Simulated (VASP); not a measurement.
**MgW: single point with PBE**

The system is MgW.

```xyz
4
Lattice="5.0274 0.0000 0.0000 0.0000 5.0302 0.0000 0.0000 0.0000 2.7221" Properties=species:S:1:pos:R:3 pbc="T T T"
Mg    0.0000    2.5151   -0.0002
Mg    2.5137    0.0000    2.7223
W     0.0000    0.0000    1.3592
W     2.5137    2.5151    1.3630
```

The cell was generated, and may not be a known phase.

* Program: VASP 6.6.1
* Task: single point
* Functional: PBE
* Potentials or basis: VASP PAW PBE potentials, release 64 (Mg, W_sv)
* Cutoff: 600 eV
* k mesh: 4 × 4 × 5
* Occupations: gaussian, width 0.2 eV
* Spin: no spin polarisation

The pressure is -0.1 GPa and the largest force is 0.012 eV/Å. The band gap on the k mesh is zero (bands 16 and 17 overlap by 0.48 eV).

Forces in eV/Å, atoms in the order of the input:
```
Mg   0.000  0.000  0.001
Mg   0.000  0.000 -0.001
W    0.000  0.000  0.012
W    0.000  0.000 -0.012
```

Stress tensor (GPa, compression positive):
```
 0.19  0.00  0.00
 0.00  0.04  0.00
 0.00  0.00 -0.62
```

Levels at points of the mesh, in eV from the Fermi level:
| k point | band 14 | band 15 | band 16 | band 17 | band 18 | band 19 |
| --- | --- | --- | --- | --- | --- | --- |
| (0.00, 0.00, 0.00) | -1.34 | -1.34 | 0.35 | 1.82 | 1.85 | 2.21 |
| (0.50, 0.00, 0.00) | -2.23 | -1.59 | -1.59 | 2.48 | 2.48 | 2.50 |
| (0.00, 0.50, 0.00) | -2.22 | -1.59 | -1.59 | 2.48 | 2.48 | 2.50 |
| (0.50, 0.50, 0.00) | -2.71 | -1.17 | -1.17 | 1.72 | 1.72 | 2.12 |

It took 35 s on 1 thread of Intel Xeon 8481C (shared host), peak memory 0.21 GiB.

Caveat: the k points lie up to 0.46 Å⁻¹ apart; spin-orbit coupling is left out, which moves the levels of the heavy elements.
